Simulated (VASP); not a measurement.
Crystal: LaN.

```
La N
1.0
     3.17131    0.00000    0.00000
     0.00000    3.17131    0.00000
     0.00000    0.00000    3.17131
La N
1 1
Direct
  0.00000 0.00000 0.00000
  0.50000 0.50000 0.50000
```

| Quantity | Value |
| --- | --- |
| Program | VASP 6.6.1 |
| Task | relaxation of cell and atoms |
| Functional | LDA |
| Potentials or basis | VASP PAW LDA potentials, release 64 (La, N) |
| Cutoff | 600 eV |
| k mesh | 8 × 8 × 8 |
| Occupations | fermi-dirac, width 0.02 eV |
| Spin | no spin polarisation |

At the start: pressure -9.0 GPa; volume 15.95 Å³/atom.

Q: How do energy, volume and symmetry change on relaxing?

A: Over 6 steps the energy falls by 31.9 meV/atom and the volume is 14.87 Å³/atom (-6.7 %); space group Pm-3m (No. 221, to 0.05 Å).

The path:
| step | energy change (eV) | largest force (eV/Å) | pressure (GPa) | volume (Å³) |
| --- | --- | --- | --- | --- |
| 1 | 0.0000 | 0.0000 | -8.95 | 31.89 |
| 2 | -0.0084 | 0.0000 | 10.48 | 27.96 |
| 3 | -0.0638 | 0.0000 | -0.10 | 29.76 |
| 4 | -0.0638 | 0.0000 | 0.11 | 29.72 |
| 5 | -0.0638 | 0.0000 | -0.09 | 29.76 |
| 6 | -0.0638 | 0.0000 | 0.01 | 29.74 |

Final structure:
```xyz
2
Lattice="3.0984 0.0000 0.0000 0.0000 3.0984 0.0000 0.0000 0.0000 3.0984" Properties=species:S:1:pos:R:3 pbc="T T T"
La    0.0000    0.0000    0.0000
N     1.5492    1.5492    1.5492
```

Cost: the LDA cell relaxation behind this (2 atoms in its input) took 46 s (wall time) on one MPI rank of Intel Xeon 6975P-C (Granite Rapids). The command was `mpirun -np 1 vasp_std > vasp.out`. The host was shared with other jobs, which can slow a run.
